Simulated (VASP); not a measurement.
Set up this calculation in VASP 6.6.1, as the native input.

```
Task                   : relaxation of cell and atoms
Functional             : r2SCAN
Potentials or basis    : VASP PAW PBE potentials, release 64 (Mn_pv)
Cutoff                 : 600 eV
k mesh                 : 15 × 15 × 15
Occupations            : fermi-dirac, width 0.1 eV
Spin                   : no spin polarisation
Dipole correction      : no
Further INCAR settings : ALGO = Normal; EDIFF = 1e-07; IBRION = 2; EDIFFG = -0.01; NSW = 80; ISIF = 3
```

The system is Mn.

```xyz
1
Lattice="-1.4321 1.4321 1.4321 1.4321 -1.4321 1.4321 1.4321 1.4321 -1.4321" Properties=species:S:1:pos:R:3 pbc="T T T"
Mn    0.0000    0.0000    0.0000
```

This isn't the form of Mn at room conditions, which is a 58-atom cubic cell.

These files were run (other wordings do the same):

POSCAR

```
Mn
1.0
   -1.4321439648      1.4321439648      1.4321439648
    1.4321439648     -1.4321439648      1.4321439648
    1.4321439648      1.4321439648     -1.4321439648
Mn
1
Direct
    0.0000000000      0.0000000000      0.0000000000
```

INCAR.step1

```
PREC     = Accurate       # precision mode
ENCUT    = 600            # plane-wave cutoff, eV
ISMEAR   = -1             # smearing method
SIGMA    = 0.1            # smearing width, eV
LREAL    = False          # projectors in reciprocal space
LASPH    = True           # aspherical terms in the spheres
NELM     = 80             # most SCF steps
GGA      = PE             # functional
ALGO     = Normal         # electronic algorithm
EDIFF    = 1E-4           # SCF threshold, eV
LWAVE    = True           # write WAVECAR
LCHARG   = False          # write CHGCAR
```

INCAR.step2

```
PREC     = Accurate       # precision mode
ENCUT    = 600            # plane-wave cutoff, eV
EDIFF    = 1E-7           # SCF threshold, eV
ISMEAR   = -1             # smearing method
SIGMA    = 0.1            # smearing width, eV
LREAL    = False          # projectors in reciprocal space
LASPH    = True           # aspherical terms in the spheres
NELM     = 80             # most SCF steps
ALGO     = Normal         # electronic algorithm
ISIF     = 3              # what is computed and relaxed
LWAVE    = False          # write WAVECAR
LCHARG   = False          # write CHGCAR
METAGGA  = R2SCAN         # meta-GGA
LMIXTAU  = True         
IBRION   = 2              # ionic algorithm
NSW      = 80             # ionic steps
EDIFFG   = -0.01          # ionic threshold
ISTART   = 1
```

KPOINTS

```
Automatic mesh
0
Gamma
  15 15 15
```

Potentials or basis: VASP PAW PBE potentials, release 64 (Mn_pv).

The run is started by

```console
$ cat potpaw_PBE.64/Mn_pv/POTCAR > POTCAR
$ cp INCAR.step1 INCAR
$ mpirun -np 1 vasp_std > vasp.out
$ cp INCAR.step2 INCAR
$ mpirun -np 1 vasp_std > vasp.out
```

It gave:

The relaxed volume is 10.52 Å³/atom, the relaxed cell is a = 2.391 Å, b = 2.391 Å, c = 2.391 Å, α = 109.47°, β = 109.47°, γ = 109.47° and the space group after relaxing (to 0.1 Å) is Im-3m (No. 229). The energy gained by relaxing is 111.2 meV/atom, the ionic steps are 7 and the pressure after relaxing is -0.1 GPa. The band gap on the k mesh is zero (an odd number of electrons rules out a gap without spin polarisation).

Caveat: the PAW data sets were made with another functional, which shifts forces and pressure a little; the run has no spin polarisation.

It took 7.2 min on 1 thread of Intel Xeon 8259CL (shared host), peak memory 0.16 GiB.
